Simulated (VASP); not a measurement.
Set up this calculation in VASP 6.6.1, as the native input.

```yaml
Task: relaxation of cell and atoms
Functional: PBE
Potentials_or_basis: VASP PAW PBE potentials, release 64 (Sn_d, Ge_d, Se)
Cutoff: 600 eV
k_mesh: 6 × 6 × 6
Occupations: gaussian, width 0.1 eV
Spin: no spin polarisation
Dipole_correction: no
Further_INCAR_settings: ALGO = Normal; EDIFF = 1e-07; IBRION = 2; EDIFFG = -0.01; NSW = 100; ISIF = 3
```

The structure of Sn2GeSe3 lies in POSCAR:

```
Sn2GeSe3
1.0
    3.7524686576      2.1664887896      3.4523094851
   -3.7524686576      2.1664887896      3.4523094851
    0.0000000000     -4.3329775792      3.4523094851
Sn Ge Se
2 1 3
Direct
    0.6652951511      0.6652951511      0.6652951511
    0.3347048489      0.3347048489      0.3347048489
    0.0000000000      0.0000000000      0.0000000000
    0.0000000000      0.5000000000      0.0000000000
    0.5000000000      0.0000000000      0.0000000000
    0.0000000000      0.0000000000      0.5000000000
```

The cell was generated, and may not be a known phase.

These files were run (other wordings do the same):

INCAR

```
SYSTEM = Sn2GeSe3
PREC     = Accurate       ! precision mode
ENCUT    = 600            ! plane-wave cutoff, eV
EDIFF    = 1E-7           ! SCF threshold, eV
ISMEAR   = 0              ! smearing method
SIGMA    = 0.1            ! smearing width, eV
LREAL    = .FALSE.        ! projectors in reciprocal space
LASPH    = .TRUE.         ! aspherical terms in the spheres
NELM     = 100            ! most SCF steps
ALGO     = Normal         ! electronic algorithm
ISIF     = 3              ! what is computed and relaxed
LWAVE    = .FALSE.        ! write WAVECAR
LCHARG   = .FALSE.        ! write CHGCAR
GGA      = PE             ! functional
IBRION   = 2              ! ionic algorithm
NSW      = 100            ! ionic steps
EDIFFG   = -0.01          ! ionic threshold
```

KPOINTS

```
regular mesh
0
G
  6 6 6
  0 0 0
```

Potentials or basis: VASP PAW PBE potentials, release 64 (Sn_d, Ge_d, Se).

Command:

```sh
$ cat potpaw_PBE.64/Sn_d/POTCAR potpaw_PBE.64/Ge_d/POTCAR potpaw_PBE.64/Se/POTCAR > POTCAR
$ mpirun -np 1 vasp_std > vasp.out
```

Results of the run:

| Item | Value |
| --- | --- |
| Relaxed volume | 28.59 Å³/atom |
| Relaxed cell | a = 5.581 Å, b = 5.581 Å, c = 5.581 Å, α = 84.44°, β = 84.44°, γ = 84.44° |
| Space group after relaxing (to 0.1 Å) | R-3m (No. 166) |
| Energy gained by relaxing | 2.3 meV/atom |
| Ionic steps | 10 |
| Pressure after relaxing | 0.0 GPa |
| Band gap on the k mesh | zero (bands 30 and 31 overlap by 0.62 eV) |

Caveat: spin-orbit coupling is left out, which moves the levels of the heavy elements.

Wall time 58 min on 1 thread of Intel Xeon 8259CL, with other jobs on the host, peak memory 0.5 GiB.
